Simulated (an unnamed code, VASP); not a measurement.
Two plane-wave programs on TaCl3F

```
Ta Cl F
1.0
     4.32803    0.00000    0.00000
    -2.16402    3.74819    0.00000
     0.00000    0.00000   14.17039
Ta Cl F
2 6 2
Direct
  0.33333 0.66667 0.75000
  0.66667 0.33333 0.25000
  0.00000 0.00000 0.75000
  0.00000 0.00000 0.25000
  0.66667 0.33333 0.40779
  0.33333 0.66667 0.90779
  0.66667 0.33333 0.09221
  0.33333 0.66667 0.59221
  0.00000 0.00000 0.50000
  0.00000 0.00000 0.00000
```

Change from the starting cell: species swapped into the InFeO3 type (P6_3/mmc, No. 194).

Alike in both runs: functional PBE; k mesh 3 × 3 × 1; occupations gaussian, width 0.15 eV; no spin polarisation.

The unnamed code relaxed the structure, and its values are those at the end. VASP's run is a single point on that final structure, the one shown.

```csv
,VASP,unnamed code
version,VASP 6.6.1,unnamed code
potentials or method,"VASP PAW PBE potentials, release 64 (Ta_pv, Cl, F), cutoff 600 eV","scalar-relativistic, plane waves, PAW"
valence electrons in the cell,78,82
```

|  | VASP | unnamed code | unnamed code less VASP |
| --- | --- | --- | --- |
| gap on the k mesh at the Fermi level (eV) | none | none | - |
| pressure (GPa) | 0.1 | 0.1 | +0.02 |
| rms of the force components (eV/Å) | 0.022 | 0.021 | -0.0003 |

A gap of «none» marks a metal or a gap that the smearing closes. The functional is the same, so the differences come from potentials, cutoffs and numerics. VASP's potentials hold 78 valence electrons a cell and the unnamed code's 82, so a difference there can come from the potentials and not from the codes.

The k mesh is coarse, so the values compare programs but aren't converged. Neither program's run includes spin-orbit coupling.

Run times:

- unnamed code: 17 s of wall time on 1 thread of an Arm Neoverse V1, started by `dft run input.yaml --threads 1 --pin off --max-ram 2560MiB --backend cpu --events-out ev --progress --plain --runs-dir out`.

Each run was timed once on a host shared with other jobs, which can slow it. The unnamed code's time covers its whole relaxation, of 5 steps. The unnamed code was a development build.
